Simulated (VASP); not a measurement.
# Li17Nb16O48 (a cell with a defect) in VASP: a series of runs, part 3 of 3

VASP 6.6.1. The steps go on from the part before.

**5. Single point, PBE**

Contents of INCAR:

```
SYSTEM = Li17Nb16O48
PREC     = Accurate       ! precision mode
ENCUT    = 520            ! plane-wave cutoff, eV
EDIFF    = 1E-6           ! SCF threshold, eV
ISMEAR   = -1             ! smearing method
SIGMA    = 0.01           ! smearing width, eV
LREAL    = Auto         
LASPH    = .True.         ! aspherical terms in the spheres
NELM     = 100            ! most SCF steps
ALGO     = Normal         ! electronic algorithm
ISIF     = 2              ! what is computed and relaxed
LWAVE    = .False.        ! write WAVECAR
LCHARG   = .False.        ! write CHGCAR
GGA      = PE             ! functional
NBANDS   = 320            ! bands
NELECT   = 546.0
```

Contents of KPOINTS:

```
Automatic mesh
0
Gamma
  1 1 1
  0 0 0
```

Contents of POSCAR:

```
Li17Nb16O48
1.0
    5.1899002700      2.9963903200      9.3444465000
   -5.1899002700      2.9963903200      9.3444465000
    0.0000000000     -5.9927806400      9.3444465000
Li Nb O
17 16 48
Direct
    0.3006307696      0.3956670852      0.3431525824
    0.1233584189      0.1028611079      0.1032754305
    0.3623696786      0.3558907487      0.8582619489
    0.1082122484      0.1151541930      0.6076921986
    0.3618839845      0.8583039283      0.3584047839
    0.1107257731      0.6069407032      0.1115209988
    0.3597824319      0.8560507350      0.8634408704
    0.1110687074      0.6097062274      0.6052981505
    0.8657229501      0.3628936347      0.3584507712
    0.6101290405      0.1069002954      0.1139737631
    0.8603220321      0.3581276036      0.8553671495
    0.6143688533      0.1062779724      0.6145780054
    0.8600502615      0.8651341742      0.3531552497
    0.6100230889      0.6041545754      0.1141887617
    0.8593258931      0.8592576837      0.8606697798
    0.6052275319      0.6062797679      0.6117286725
    0.5074731084      0.2818893902      0.3934823067
    0.4992579837      0.4985988188      0.5001351866
    0.2511758331      0.2472281658      0.2489071447
    0.5048217807      0.4963011931      0.9994739583
    0.2438662768      0.2513330869      0.7529343807
    0.4984567210      0.9932294269      0.5045328898
    0.2501437745      0.7520638239      0.2477372752
    0.5015868996      0.9989147605      0.9985180518
    0.2508448113      0.7479616856      0.7502203716
    0.9881410439      0.5065712892      0.5039109134
    0.7788364888      0.2475447767      0.2326035229
    1.0053709254      0.5021545120      0.9944626686
    0.7491522304      0.2476826713      0.7502976866
    1.0020288699      0.9971517049      0.5033039758
    0.7508313085      0.7481233567      0.2482846175
    1.0024039842      0.9966268019      0.9965955465
    0.7490555154      0.7507794406      0.7501545966
    0.1318432377      0.3295732415      0.4443511337
    0.3229001231      0.4448346435      0.1407612048
    0.4419459436      0.1445321360      0.3264032772
    0.1969041105      0.0698479118      0.3925987482
    0.3918382049      0.1942045421      0.0709918884
    0.0738663073      0.3905084227      0.1940149349
    0.1417955435      0.3199706435      0.9448918746
    0.3198643426      0.4452760011      0.6397114044
    0.4451337921      0.1395720438      0.8221048296
    0.1985142385      0.0681568202      0.8888275575
    0.3830328692      0.1948895622      0.5750986706
    0.0669846777      0.3915972738      0.6966106005
    0.1399589266      0.8224733904      0.4455777775
    0.3225887138      0.9442208901      0.1413519175
    0.4433881656      0.6407676809      0.3224935468
    0.1891874058      0.5763850195      0.3915052036
    0.3902833148      0.6938556222      0.0727761356
    0.0716282422      0.8944864433      0.1925828361
    0.1423743239      0.8168616585      0.9460729088
    0.3187298084      0.9435445122      0.6424078882
    0.4461960146      0.6383247547      0.8230101903
    0.1970446784      0.5680643319      0.8908759644
    0.3913256861      0.6946359460      0.5723606666
    0.0710483656      0.8882201376      0.6957951755
    0.6318070688      0.3209151602      0.4449690093
    0.8258596473      0.4456929972      0.1408604930
    0.9504082952      0.1416748356      0.3175848469
    0.6910113957      0.0873533605      0.3804420281
    0.9028674657      0.1968496601      0.0564717400
    0.5866128567      0.3932486401      0.1853798046
    0.6417199811      0.3176532529      0.9464235406
    0.8140881933      0.4476543697      0.6435703948
    0.9465074894      0.1388846485      0.8189544705
    0.6961643398      0.0688037297      0.8898640279
    0.8907550793      0.1963999255      0.5701029185
    0.5709917220      0.3887053676      0.6951133906
    0.6394311605      0.8198452246      0.4458368819
    0.8223767110      0.9460357346      0.1399353629
    0.9418975521      0.6439465473      0.3206491317
    0.6958510922      0.5700153409      0.3886854978
    0.8917481556      0.6956478556      0.0689221025
    0.5719991691      0.8911158985      0.1951577900
    0.6414316775      0.8199040858      0.9442041475
    0.8216257427      0.9472042637      0.6388209979
    0.9464600595      0.6404006138      0.8192398914
    0.6966535135      0.5724705878      0.8854324045
    0.8882491734      0.6995095157      0.5691053905
    0.5719129544      0.8945328340      0.6912967809
```

Started as:

```sh
$ cat potpaw_PBE.64/Li_sv/POTCAR potpaw_PBE.64/Nb_sv/POTCAR potpaw_PBE.64/O/POTCAR > POTCAR
$ mpirun -np 1 vasp_gam > vasp.out
```

It took 15 min on 1 thread of Intel Xeon Platinum 8259CL at 2.50GHz (Skylake/Cascade Lake), shared host; peak memory 1.1 GiB.

It converged, with:

| Quantity | Value |
| --- | --- |
| Free energy | -648.2515 eV |
| Largest force | 0.523 eV/Å |

Forces in eV/Å, atoms in the order of the input:
```
Li   0.108  0.024 -0.035
Li   0.012 -0.014  0.002
Li  -0.001 -0.004  0.003
Li   0.016  0.006 -0.003
Li  -0.001  0.001 -0.011
Li   0.002  0.006 -0.010
Li   0.012  0.031 -0.008
Li  -0.006 -0.008 -0.009
Li   0.005  0.009 -0.011
Li  -0.011  0.006  0.011
Li  -0.015  0.009 -0.023
Li   0.035 -0.048  0.033
Li  -0.003 -0.015 -0.011
Li   0.002  0.005 -0.010
Li   0.002  0.006 -0.009
Li  -0.005  0.010  0.017
Li  -0.164 -0.104  0.486
Nb  -0.015 -0.007  0.044
Nb  -0.002  0.003  0.025
Nb   0.005 -0.007  0.033
Nb  -0.008 -0.034  0.037
Nb  -0.037  0.054  0.053
Nb   0.003 -0.019  0.018
Nb   0.005 -0.012  0.035
Nb  -0.001  0.008  0.050
Nb   0.017  0.013  0.031
Nb   0.008  0.040  0.006
Nb  -0.003 -0.005  0.043
Nb   0.006  0.009  0.036
Nb  -0.006  0.015  0.029
Nb   0.000 -0.013  0.038
Nb   0.012  0.003  0.021
Nb  -0.001  0.001  0.012
O   -0.001 -0.005 -0.037
O   -0.008  0.034 -0.055
O   -0.045  0.022 -0.013
O   -0.007 -0.007 -0.030
O    0.013  0.003 -0.026
O   -0.008  0.011 -0.019
O   -0.002 -0.004  0.005
O    0.000 -0.011 -0.015
O   -0.013 -0.009 -0.007
O   -0.009 -0.032 -0.007
O    0.000 -0.127 -0.034
O   -0.005 -0.003 -0.016
O    0.007  0.012 -0.027
O    0.023 -0.005 -0.012
O   -0.010 -0.007 -0.013
O    0.024  0.005 -0.019
O    0.014  0.005 -0.021
O    0.004 -0.001 -0.021
O    0.009  0.015 -0.021
O    0.020  0.014 -0.011
O   -0.004  0.005 -0.014
O   -0.018  0.007 -0.016
O    0.013  0.008 -0.016
O    0.006  0.023 -0.009
O   -0.025 -0.014 -0.066
O    0.016 -0.011 -0.028
O   -0.011 -0.014 -0.026
O   -0.017 -0.007 -0.014
O    0.013  0.015 -0.037
O    0.002  0.029 -0.036
O    0.003  0.019 -0.019
O    0.018  0.000 -0.014
O    0.003  0.001 -0.030
O   -0.009 -0.005 -0.020
O    0.003 -0.002 -0.022
O   -0.001  0.016 -0.020
O   -0.012  0.039 -0.006
O    0.009  0.005 -0.013
O   -0.007 -0.003 -0.010
O   -0.007 -0.005 -0.018
O    0.008 -0.009 -0.014
O    0.000  0.010 -0.011
O    0.008  0.011 -0.015
O    0.018 -0.007 -0.002
O   -0.009 -0.002 -0.011
O   -0.001 -0.004 -0.018
O    0.017 -0.002 -0.007
O    0.008  0.018 -0.013
```

Levels at points of the mesh, in eV from the Fermi level:
```csv
k point,band 270,band 271,band 272,band 273,band 274,band 275,band 276,band 277
"(0.00, 0.00, 0.00)",-0.45,-0.39,-0.31,-0.27,3.22,3.38,3.40,3.44
```

Caveat: the k points lie up to 0.73 Å⁻¹ apart; the cell carries a net charge on a neutralising background, which shifts energy and pressure; the cell is charged against a uniform background, so pressure and absolute levels hang on convention.

**6. Single point, PBE**

Contents of INCAR:

```
  PREC = Accurate
  ENCUT = 520
  EDIFF = 1E-6
  ISMEAR = -1
  SIGMA = 0.01
  LREAL = Auto
  LASPH = True
  NELM = 80
  ALGO = Normal
  ISIF = 2
  LWAVE = False
  LCHARG = False
  GGA = PE
  NBANDS = 320
  NELECT = 546.0
```

Contents of KPOINTS:

```
Automatic mesh
0
Gamma
  1 1 1
```

Contents of POSCAR:

```
Li17Nb16O48
1.0
    5.1899002700      2.9963903200      9.3444465000
   -5.1899002700      2.9963903200      9.3444465000
    0.0000000000     -5.9927806400      9.3444465000
Li Nb O
17 16 48
Direct
    0.2937660879      0.4056981039      0.3498951254
    0.1223689338      0.1053778558      0.1004175377
    0.3627257112      0.3555344363      0.8569752610
    0.1066847311      0.1163523542      0.6079665488
    0.3628003466      0.8580264331      0.3586840024
    0.1111109595      0.6067441829      0.1120418451
    0.3569021645      0.8551069210      0.8677448090
    0.1129430470      0.6091550869      0.6043952009
    0.8649085137      0.3627283437      0.3595653380
    0.6106510580      0.1038233998      0.1140287607
    0.8626591722      0.3559767962      0.8576142408
    0.6124015094      0.1119007551      0.6049496072
    0.8621215046      0.8662044347      0.3511318435
    0.6102514614      0.6041330394      0.1148420082
    0.8596671626      0.8589076104      0.8611407832
    0.6048964881      0.6030671658      0.6119809517
    0.5111036729      0.2469729713      0.3487647294
    0.5018857549      0.4968887417      0.4982113334
    0.2524317508      0.2470842492      0.2499555711
    0.5054759622      0.4970307132      0.9989374979
    0.2499868343      0.2511870500      0.7446434041
    0.4988197827      0.9818541128      0.5139999464
    0.2506188780      0.7539813443      0.2474836759
    0.5017748115      0.9999612632      0.9973975015
    0.2497757989      0.7463687710      0.7514363060
    0.9860820827      0.5074736566      0.5049654144
    0.7768401904      0.2483643320      0.2379387788
    1.0072538348      0.4998768404      0.9936847557
    0.7491617618      0.2474598283      0.7509929957
    1.0022191902      0.9974597539      0.5034969261
    0.7525041778      0.7475391499      0.2465225069
    1.0021381357      0.9979552037      0.9974196755
    0.7508041032      0.7502911839      0.7510841224
    0.1324967326      0.3308778086      0.4446658655
    0.3253409132      0.4424206196      0.1455408228
    0.4463757206      0.1371401059      0.3294888121
    0.1978130101      0.0700984172      0.3937554783
    0.3925300152      0.1940811151      0.0716114836
    0.0759764323      0.3894576006      0.1936540148
    0.1425621697      0.3203927545      0.9421532328
    0.3218836188      0.4441146766      0.6390929532
    0.4460839128      0.1394335116      0.8205269036
    0.2008033028      0.0696980860      0.8839086663
    0.3900122918      0.2009880430      0.5632036087
    0.0690499305      0.3917911997      0.6942917072
    0.1413246812      0.8229697642      0.4455016297
    0.3226589879      0.9456790523      0.1405283919
    0.4444975019      0.6407453963      0.3215372680
    0.1837261958      0.5828205699      0.3928423966
    0.3905568737      0.6933089341      0.0735061136
    0.0729801697      0.8960258503      0.1907665785
    0.1416686642      0.8176747178      0.9466265435
    0.3152359725      0.9426840603      0.6452609635
    0.4456316540      0.6381752382      0.8235713565
    0.1979344516      0.5660351666      0.8923567356
    0.3908474071      0.6937649813      0.5734520030
    0.0703155005      0.8870423699      0.6970049642
    0.6423778989      0.3208202749      0.4440966296
    0.8269474217      0.4469279806      0.1401224198
    0.9533361023      0.1415844730      0.3171401604
    0.6947422111      0.0842692087      0.3792902517
    0.9028393274      0.1961825885      0.0605686495
    0.5888019314      0.3937074310      0.1849367780
    0.6414321369      0.3175395932      0.9475590633
    0.8129027327      0.4479910964      0.6443336234
    0.9458677351      0.1402952227      0.8198821996
    0.6964524696      0.0683517682      0.8904404041
    0.8921501457      0.1957059344      0.5712507488
    0.5714372673      0.3886036962      0.6955851883
    0.6393041775      0.8142192920      0.4496065876
    0.8226664787      0.9455628672      0.1407739322
    0.9422313611      0.6441246693      0.3202730033
    0.6964309355      0.5704560677      0.3883556053
    0.8929600299      0.6955431342      0.0677879817
    0.5728546006      0.8907747752      0.1947735056
    0.6414504025      0.8201127952      0.9441296382
    0.8214575435      0.9477869460      0.6375260988
    0.9465021398      0.6405943347      0.8182272651
    0.6965141474      0.5731871148      0.8851696550
    0.8859039802      0.7005905927      0.5695688172
    0.5703201548      0.8949687824      0.6920601364
```

Potentials or basis: VASP PAW PBE potentials, release 64 (Li_sv, Nb_sv, O).

Started as:

```sh
$ cat potpaw_PBE.64/Li_sv/POTCAR potpaw_PBE.64/Nb_sv/POTCAR potpaw_PBE.64/O/POTCAR > POTCAR
$ mpirun -np 1 vasp_gam > vasp.out
```

It took 14 min on 1 thread of Intel Xeon Platinum 8259CL at 2.50GHz (Skylake/Cascade Lake), shared host; peak memory 1.1 GiB.

Results (log left out):

```
Free energy   : -648.1012 eV
Largest force : 0.069 eV/Å
```

Forces in eV/Å, atoms in the order of the input:
```
Li   0.026  0.011  0.018
Li  -0.005  0.002 -0.001
Li  -0.002 -0.001 -0.004
Li   0.003  0.001 -0.005
Li  -0.002 -0.001  0.000
Li  -0.003  0.002 -0.005
Li   0.000  0.003 -0.004
Li  -0.001  0.000 -0.003
Li   0.002  0.002 -0.005
Li  -0.002 -0.007 -0.006
Li  -0.002  0.000 -0.006
Li   0.005 -0.003 -0.001
Li   0.000 -0.003 -0.004
Li  -0.001  0.001 -0.002
Li  -0.001  0.001 -0.003
Li   0.000  0.002 -0.003
Li  -0.029 -0.006  0.063
Nb  -0.017  0.011  0.054
Nb   0.004 -0.008  0.062
Nb  -0.013  0.039  0.030
Nb   0.007 -0.006  0.044
Nb  -0.019  0.029  0.023
Nb   0.002 -0.001  0.044
Nb  -0.007  0.001  0.048
Nb  -0.025  0.005  0.025
Nb   0.016  0.017  0.030
Nb  -0.031  0.002  0.009
Nb   0.017 -0.004  0.037
Nb  -0.002  0.002  0.043
Nb  -0.022  0.028  0.036
Nb  -0.006  0.001  0.036
Nb   0.002 -0.014  0.024
Nb  -0.003  0.021  0.047
O   -0.015 -0.014 -0.032
O    0.025  0.010 -0.035
O    0.020 -0.012 -0.054
O   -0.013 -0.019 -0.021
O    0.018  0.006 -0.021
O   -0.009  0.013 -0.019
O   -0.011 -0.001  0.001
O    0.013 -0.010 -0.015
O   -0.013  0.000 -0.019
O   -0.010  0.000 -0.004
O   -0.006 -0.056 -0.020
O    0.003  0.009 -0.010
O    0.008  0.013 -0.017
O    0.016 -0.007 -0.011
O   -0.002 -0.011 -0.008
O   -0.051 -0.014  0.015
O    0.005 -0.006 -0.013
O   -0.001  0.019 -0.013
O    0.000  0.007 -0.010
O    0.006 -0.019 -0.017
O    0.004 -0.016  0.002
O   -0.009 -0.002 -0.012
O    0.009 -0.003 -0.018
O    0.015  0.001 -0.007
O    0.007  0.007 -0.022
O    0.012 -0.003 -0.012
O    0.004 -0.020  0.001
O    0.046 -0.009 -0.001
O    0.006 -0.008 -0.011
O    0.010  0.064  0.006
O    0.002  0.009 -0.013
O    0.010 -0.010 -0.014
O   -0.011 -0.004 -0.013
O   -0.013 -0.012 -0.015
O    0.011 -0.007 -0.014
O    0.002  0.012 -0.010
O    0.015  0.011 -0.018
O    0.009  0.003 -0.008
O   -0.002 -0.006 -0.014
O   -0.008 -0.010 -0.015
O    0.004 -0.005 -0.009
O    0.011  0.011 -0.008
O   -0.002  0.009 -0.012
O    0.005 -0.009 -0.013
O   -0.018 -0.006 -0.018
O   -0.007 -0.025 -0.022
O    0.006 -0.014 -0.006
O    0.008  0.004 -0.002
```

Levels at points of the mesh, in eV from the Fermi level:
```
           k point  band 271  band 272  band 273  band 274  band 275  band 276
(0.00, 0.00, 0.00)     -0.43     -0.31     -0.29      3.22      3.37      3.38
```

Caveat: the k points lie up to 0.73 Å⁻¹ apart; the cell carries a net charge on a neutralising background, which shifts energy and pressure; the cell is charged against a uniform background, so pressure and absolute levels hang on convention.
